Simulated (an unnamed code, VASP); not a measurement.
One calculation of AlFe, two programs

```
CELL_PARAMETERS angstrom
2.66046 0.00000 0.00000
0.00000 2.66046 0.00000
0.00000 0.00000 3.51367
ATOMIC_POSITIONS crystal
Al 0.00000 0.00000 0.00000
Fe 0.50000 0.50000 0.50000
```

Alike in both runs: task single point; functional PBEsol; k mesh 18 × 18 × 18; occupations gaussian, width 0.15 eV; collinear spin.

|  | VASP | unnamed code |
| --- | --- | --- |
| version | VASP 6.6.1 | unnamed code |
| potentials or method | VASP PAW PBE potentials, release 64 (Al, Fe) | scalar-relativistic, plane waves, PAW |
| plane-wave cutoff (eV) | 520 | 520 |
| valence electrons in the cell | 11 | 19 |

|  | VASP | unnamed code | unnamed code less VASP |
| --- | --- | --- | --- |
| gap on the k mesh at the Fermi level (eV) | none | none | - |
| pressure (GPa) | -4.4 | -4.5 | -0.12 |
| traceless stress, the component that is largest in VASP (GPa) | -2.58 | -2.26 | +0.321 |
| net moment per atom (μB) | 0.78 | 0.78 | +0.003 |
| size of the moment on the site where the two differ most (μB) | 0.04 | 0.06 | +0.018 |

VASP's potentials were made for PBE, not for PBEsol. Site moments also hang on the region over which each program counts them. A gap of «none» marks a metal or a gap that the smearing closes. VASP's potentials hold 11 valence electrons a cell and the unnamed code's 19, so a difference there can come from the potentials and not from the codes.

Time and hardware:

- unnamed code: 35 s of wall time on 1 thread of an Arm Neoverse V2, started by `dft run input.yaml --threads 1 --pin off --max-ram 2048MiB --backend cpu --events-out ev --progress --plain --runs-dir out`.

Each time is that of a single run on a host shared with other jobs, which can slow it. A time includes anything else that the run computed. The unnamed code was a development build.
